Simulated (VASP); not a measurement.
# MoW2 (Ccce) in VASP: relaxation of cell and atoms with PBE

Aim: the relaxation of cell and atoms of MoW2 with PBE.

All numbers are computed with VASP 6.6.1; they aren't measurements. Logs are shortened: lines on timing, memory, paths and dates and some standing lists are left out, and cuts for length are marked.

### 1 The cell of the first run

The structure is orthorhombic, space group Ccce (No. 68). Conventional cell: a = 4.966 Å, b = 8.895 Å, c = 5.155 Å, α = 90.00°, β = 90.00°, γ = 90.00°. Mo (site symmetry 222) has 8 W at 2.66 to 3.13 Å and 4 Mo at 3.58 Å within 3.6 Å. W (site symmetry 2) has 6 W at 2.58 to 2.91 Å and 4 Mo at 2.66 to 3.13 Å within 3.4 Å.

The cell was generated, and may not be a known phase.

### 2 Relaxation of cell and atoms, PBE

Contents of INCAR:

```
ALGO     = Fast           # electronic algorithm
EDIFF    = 1E-7           # SCF threshold, eV
EDIFFG   = -0.01          # ionic threshold
ENCUT    = 600            # plane-wave cutoff, eV
GGA      = PE             # functional
IBRION   = 2              # ionic algorithm
ISIF     = 3              # what is computed and relaxed
ISMEAR   = 0              # smearing method
LASPH    = True           # aspherical terms in the spheres
LCHARG   = False          # write CHGCAR
LREAL    = False          # projectors in reciprocal space
LWAVE    = False          # write WAVECAR
NELM     = 60             # most SCF steps
NSW      = 100            # ionic steps
PREC     = Accurate       # precision mode
SIGMA    = 0.1            # smearing width, eV
```

Contents of KPOINTS:

```
k-points
0
Gamma
  8 8 8
```

Contents of POSCAR:

```
MoW2
1.0
    2.4827709498     -4.4473940002      0.0000000000
    2.4827709498      4.4473940002      0.0000000000
    0.0000000000      0.0000000000      5.1552480543
Mo W
2 4
Direct
    0.5000000000      0.5000000000      0.0000000000
    0.0000000000      0.0000000000      0.5000000000
    0.5000000000      0.0000000000      0.8522612535
    0.0000000000      0.5000000000      0.6477387465
    0.5000000000      0.0000000000      0.3522612535
    0.0000000000      0.5000000000      0.1477387465
```

Potentials or basis: VASP PAW PBE potentials, release 64 (Mo_sv, W_sv).

Command:

```bash
$ cat potpaw_PBE.64/Mo_sv/POTCAR potpaw_PBE.64/W_sv/POTCAR > POTCAR
$ mpirun -np 1 vasp_std > vasp.out
```

OUTCAR:

```text
EDIFF = 1E-7
   EDIFFG = -0.01
   ENCUT = 600
   GGA = PE
   IBRION = 2
   ISIF = 3
   ISMEAR = 0
   LASPH = True
   LREAL = False
   NELM = 60
   NSW = 100
   PREC = Accurate

 ion  position               nearest neighbor table
   1  0.500  0.500  0.000-   3 2.66   3 2.66   6 2.66   6 2.66   5 3.13   5 3.13   4 3.13   4 3.13

   2  0.000  0.000  0.500-   4 2.66   4 2.66   5 2.66   5 2.66   6 3.13   6 3.13   3 3.13   3 3.13

   3  0.500  0.000  0.852-   5 2.58   5 2.58   1 2.66   1 2.66   4 2.70   4 2.70   6 2.91   6 2.91
                             2 3.13   2 3.13
   4  0.000  0.500  0.648-   6 2.58   6 2.58   2 2.66   2 2.66   3 2.70   3 2.70   5 2.91   5 2.91
                             1 3.13   1 3.13
   5  0.500  0.000  0.352-   3 2.58   3 2.58   2 2.66   2 2.66   6 2.70   6 2.70   4 2.91   4 2.91
                             1 3.13   1 3.13
   6  0.000  0.500  0.148-   4 2.58   4 2.58   1 2.66   1 2.66   5 2.70   5 2.70   3 2.91   3 2.91
                             2 3.13   2 3.13

  LATTYP: Found a base centered orthorhombic cell.
 ALAT       =     4.9655418996
 B/A-ratio  =     1.7913025769
 C/A-ratio  =     1.0382045220

  Lattice vectors:

 A1 = (   2.4827709498,  -4.4473940002,   0.0000000000)
 A2 = (   2.4827709498,   4.4473940002,   0.0000000000)
 A3 = (   0.0000000000,   0.0000000000,   5.1552480543)

Analysis of symmetry for initial positions (statically):
=====================================================================
 Subroutine PRICEL returns:
 Original cell was already a primitive cell.

 Routine SETGRP: Setting up the symmetry group for a
 base centered orthorhombic supercell.

 Subroutine GETGRP returns: Found  8 space group operations
 (whereof  4 operations were pure point group operations)
 out of a pool of  8 trial point group operations.

The static configuration has the point symmetry D_2 .
 The point group associated with its full space group is D_2h.

Analysis of symmetry for dynamics (positions and initial velocities):
=====================================================================
 Subroutine PRICEL returns:
 Original cell was already a primitive cell.

 Routine SETGRP: Setting up the symmetry group for a
 base centered orthorhombic supercell.

 Subroutine GETGRP returns: Found  8 space group operations
 (whereof  4 operations were pure point group operations)
 out of a pool of  8 trial point group operations.

The dynamic configuration has the point symmetry D_2 .
 The point group associated with its full space group is D_2h.

 Subroutine INISYM returns: Found  8 space group operations
 (whereof  4 operations are pure point group operations),
 and found     1 'primitive' translations

----------------------------------------------------------------------------------------

                                     Primitive cell

  volume of cell :     113.8471

  direct lattice vectors                    reciprocal lattice vectors
     2.482770950 -4.447394000  0.000000000     0.201387889 -0.112425389  0.000000000
     2.482770950  4.447394000  0.000000000     0.201387889  0.112425389  0.000000000
     0.000000000  0.000000000  5.155248054     0.000000000  0.000000000  0.193977087

  length of vectors
     5.093472782  5.093472782  5.155248054     0.230643773  0.230643773  0.193977087

  position of ions in fractional coordinates (direct lattice)
     0.500000000  0.500000000  0.000000000
     0.000000000  0.000000000  0.500000000
     0.500000000  0.000000000  0.852261254
     0.000000000  0.500000000  0.647738746
     0.500000000  0.000000000  0.352261253
     0.000000000  0.500000000  0.147738747

  ion indices of the primitive-cell ions
   primitive index   ion index
                 1           1
                 2           2
                 3           3
                 4           4
                 5           5
                 6           6

----------------------------------------------------------------------------------------

 KPOINTS: k-points

Automatic generation of k-mesh.
 Grid dimensions read from file:
 generate k-points for:    8    8    8

 Generating k-lattice:

  Cartesian coordinates                     Fractional coordinates (reciprocal lattice)
     0.025173486 -0.014053174  0.000000000     0.125000000  0.000000000  0.000000000
     0.025173486  0.014053174  0.000000000     0.000000000  0.125000000  0.000000000
     0.000000000  0.000000000  0.024247136     0.000000000  0.000000000  0.125000000

  Length of vectors
     0.028830472  0.028830472  0.024247136

  Shift w.r.t. Gamma in fractional coordinates (k-lattice)
     0.000000000  0.000000000  0.000000000

 Subroutine IBZKPT returns following result:
 ===========================================

 Found    105 irreducible k-points:

 Following reciprocal coordinates:
            Coordinates               Weight
  0.000000  0.000000  0.000000      1.000000
  0.125000  0.000000  0.000000      4.000000
  0.250000  0.000000  0.000000      4.000000
  0.375000  0.000000  0.000000      4.000000
  0.500000  0.000000  0.000000      2.000000
  0.125000  0.125000  0.000000      2.000000
[... 16 lines left out ...]
  0.125000  0.000000  0.125000      8.000000
  0.250000  0.000000  0.125000      8.000000
 [... further k-points ...]
   k-points           NKPTS =    105   k-points in BZ     NKDIM =    105   number of bands    NBANDS=     50
   number of dos      NEDOS =    301   number of ions     NIONS =      6
   total plane-waves  NPLWV =  74088
   dimension x,y,z NGX =    42 NGY =   42 NGZ =   42
   dimension x,y,z NGXF=    84 NGYF=   84 NGZF=   84
   ions per type =               2   4
   NGX,Y,Z   is equivalent  to a cutoff of  13.71, 13.71, 13.54 a.u.
   NGXF,Y,Z  is equivalent  to a cutoff of  27.42, 27.42, 27.09 a.u.
 SYSTEM =  unknown system
   PREC   = accura    normal or accurate (medium, high low for compatibility)
   ISTART =      0    job   : 0-new  1-cont  2-samecut
   ICHARG =      2    charge: 1-file 2-atom 10-const
   ISPIN  =      1    spin polarized calculation?
   LNONCOLLINEAR =      F non collinear calculations
   LSORBIT =      F    spin-orbit coupling
   LASPH  =      T    aspherical Exc in radial PAW
   ENCUT  =  600.0 eV  44.10 Ry    6.64 a.u.  10.17 10.17 10.30*2*pi/ulx,y,z
   NELM   =     60;   NELMIN=  2; NELMDL= -5     # of ELM steps
   EDIFF  = 0.1E-06   stopping-criterion for ELM
   LREAL  =      F    real-space projection
   EDIFFG = -.1E-01   stopping-criterion for IOM
   NSW    =    100    number of steps for IOM
   IBRION =      2    ionic relax: 0-MD 1-quasi-New 2-CG
   NFREE  =      1    steps in history (QN), initial steepest desc. (CG)
   ISIF   =      3    stress and relaxation
   ISYM   =      2    0-nonsym 1-usesym 2-fastsym
   POTIM  = 0.5000    time-step for ionic-motion
   TEBEG  =    0.0;   TEEND  =   0.0 temperature during run
   PSTRESS=    0.0 pullay stress
   NELECT =      84.0000    total number of electrons
   NUPDOWN=      -1.0000    fix difference up-down
   EMIN   =  10.00;   EMAX   =-10.00  energy-range for DOS
   EFERMI =   0.00;   METHOD = LEGACY
   ISMEAR =     0;   SIGMA  =   0.10  broadening in eV -4-tet -1-fermi 0-gaus
   EFERMI_NEDOS =   21; number of points for ismear=-14 and -15
   IALGO  =     68    algorithm
   IMIX   =      4    mixing-type and parameters
     AMIX     =   0.40;   BMIX     =  1.00
     AMIX_MAG =   1.60;   BMIX_MAG =  1.00
  volume/ion in A,a.u.               =      18.97       128.05
  Fermi-wavevector in a.u.,A,eV,Ry     =   1.479315  2.795500 29.774619  2.188373
  Thomas-Fermi vector in A             =   2.593488
   LORBIT       =      0    0 simple, 1 ext, 2 COOP (PROOUT), +10 PAW based schemes
   GGA     = PE    functional components
   LHFCALC =     F    Hartree Fock is set to
   AEXX    =    0.0000 exact exchange contribution
   IVDW    =     0    specifies the selected vdW correction
   LEPSILON=     F    determine dielectric tensor
   LRPA    =     F    only Hartree local field effects (RPA)
 conjugate gradient relaxation of ions
 non-spin polarized calculation
 RMM-DIIS sequential band-by-band and
 Gauss-broadening in eV      SIGMA  =   0.10
  energy-cutoff  :      600.00
  volume of cell :      113.85
 maximum number of plane-waves:      3824
 NGX is ok and might be reduce to    42

--------------------------------------- Ionic step        1  -------------------------------------------

 number of electron      83.9999995 magnetization

 Free energy of the ion-electron system (eV)
  ---------------------------------------------------
  ext. energy  EPLUGINS =         0.00000000
  ---------------------------------------------------
  free energy    TOTEN  =       -66.62662014 eV

  energy without entropy =      -66.59170800  energy(sigma->0) =      -66.60916407

------------------------ aborting loop because EDIFF is reached ----------------------------------------

  FORCE on cell =-STRESS in cart. coord.  units (eV):
  Direction    XX          YY          ZZ          XY          YZ          ZX
  --------------------------------------------------------------------------------------
  -------------------------------------------------------------------------------------
  Total        0.8107037     -0.0671425     -0.0901487      0.0000000      0.0000000      0.0000000
  in kB       11.4090882     -0.9449015     -1.2686682      0.0000000      0.0000000      0.0000000
  external PRESSURE =       3.0651728 kB  Pullay stress =       0.0000000 kB
[... 101 lines left out ...]
  FREE ENERGIE OF THE ION-ELECTRON SYSTEM (eV)
  ---------------------------------------------------
  free  energy   TOTEN  =       -66.6290172328 eV

  energy  without entropy=      -66.5942861993  energy(sigma->0) =      -66.61165172

[... ionic steps 4 to 8 ...]

--------------------------------------- Ionic step        9  -------------------------------------------

 number of electron      83.9999996 magnetization

------------------------ aborting loop because EDIFF is reached ----------------------------------------
[... 75 lines left out ...]
--------------------------------------- Ionic step       11  -------------------------------------------

 number of electron      83.9999996 magnetization

 Free energy of the ion-electron system (eV)
  ---------------------------------------------------
  ext. energy  EPLUGINS =         0.00000000
  ---------------------------------------------------
  free energy    TOTEN  =       -66.63211834 eV

  energy without entropy =      -66.59695227  energy(sigma->0) =      -66.61453531

 E-fermi :   8.8727     XC(G=0): -12.2923

 val. band max:        8.8709207313   @ k =  -0.3750   0.2500   0.1250
 cond. band min:       8.8727211186   @ k =   0.1250   0.0000   0.0000
 fundamental gap:      0.0018003873
 Fermi energy:         8.8727168454

 k-point     1 :       0.0000    0.0000    0.0000
  band No.  band energies     occupation
      1     -64.8686      2.00000
      2     -64.7715      2.00000
      3     -64.7187      2.00000
      4     -64.6697      2.00000
      5     -52.0271      2.00000
      6     -52.0213      2.00000
[... 1261 lines left out ...]
     49      10.8843      0.00000
     50      11.3634      0.00000

 [... further k-points ...]

------------------------ aborting loop because EDIFF is reached ----------------------------------------

  FORCE on cell =-STRESS in cart. coord.  units (eV):
  Direction    XX          YY          ZZ          XY          YZ          ZX
  --------------------------------------------------------------------------------------
  -------------------------------------------------------------------------------------
  Total        0.0113504     -0.0286340      0.0334002      0.0000000      0.0000000      0.0000000
  in kB        0.1595657     -0.4025402      0.4695443      0.0000000      0.0000000      0.0000000
  external PRESSURE =       0.0755233 kB  Pullay stress =       0.0000000 kB
[... 21 lines left out ...]
  FREE ENERGIE OF THE ION-ELECTRON SYSTEM (eV)
  ---------------------------------------------------
  free  energy   TOTEN  =       -66.6321183427 eV

  energy  without entropy=      -66.5969522697  energy(sigma->0) =      -66.61453531

 reached required accuracy - stopping structural energy minimisation
```

Run time: 2.8 h. Hardware: 1 thread of Oxide Virtual Turin-like, shared host; peak memory 0.65 GiB.

What came out:

```yaml
Free_energy: -66.6321 eV
Relaxed_volume: 18.99 Å³/atom
Relaxed_cell: a = 5.088 Å, b = 5.088 Å, c = 5.149 Å, α = 90.00°, β = 90.00°, γ = 121.22°
Space_group_after_relaxing_to_0.1_Å: Ccce (No. 68)
Energy_gained_by_relaxing: 0.9 meV/atom
Ionic_steps: 11
Pressure_after_relaxing: 0.0 GPa
Largest_force_after_relaxing: 0.004 eV/Å
Band_gap_on_the_k_mesh: zero (bands 42 and 43 overlap by 1.01 eV)
```

Forces on the atoms (eV/Å):
```
Mo   0.000  0.000  0.000
Mo   0.000  0.000  0.000
W    0.000  0.000 -0.004
W    0.000  0.000  0.004
W    0.000  0.000 -0.004
W    0.000  0.000  0.004
```

The path:
| step | energy change (eV) | largest force (eV/Å) | pressure (GPa) | volume (Å³) |
| --- | --- | --- | --- | --- |
| 1 | 0.0000 | 0.0705 | 0.31 | 113.85 |
| 2 | -0.0021 | 0.0586 | -0.77 | 114.44 |
| 3 | -0.0024 | 0.0616 | -0.51 | 114.30 |
| 4 | -0.0033 | 0.0507 | 0.37 | 113.80 |
| 5 | -0.0036 | 0.0545 | 0.07 | 113.96 |
| 6 | -0.0043 | 0.0449 | 0.06 | 113.95 |
| 7 | -0.0048 | 0.0320 | 0.04 | 113.95 |
| 8 | -0.0054 | 0.0151 | -0.07 | 114.01 |
| 9 | -0.0055 | 0.0058 | -0.12 | 114.04 |
| 10 | -0.0053 | 0.0002 | 0.30 | 113.81 |
| 11 | -0.0055 | 0.0042 | 0.01 | 113.97 |

Final structure:
```
Mo W
1.0
     2.49676   -4.43270    0.00000
     2.49676    4.43270    0.00000
     0.00000    0.00000    5.14882
Mo W
2 4
Cartesian
  2.4968 0.0000 0.0000
  0.0000 0.0000 2.5744
  1.2484 -2.2164 4.3681
  1.2484 2.2164 3.3551
  1.2484 -2.2164 1.7937
  1.2484 2.2164 0.7807
```

Caveat: spin-orbit coupling is left out, which moves the levels of the heavy elements.
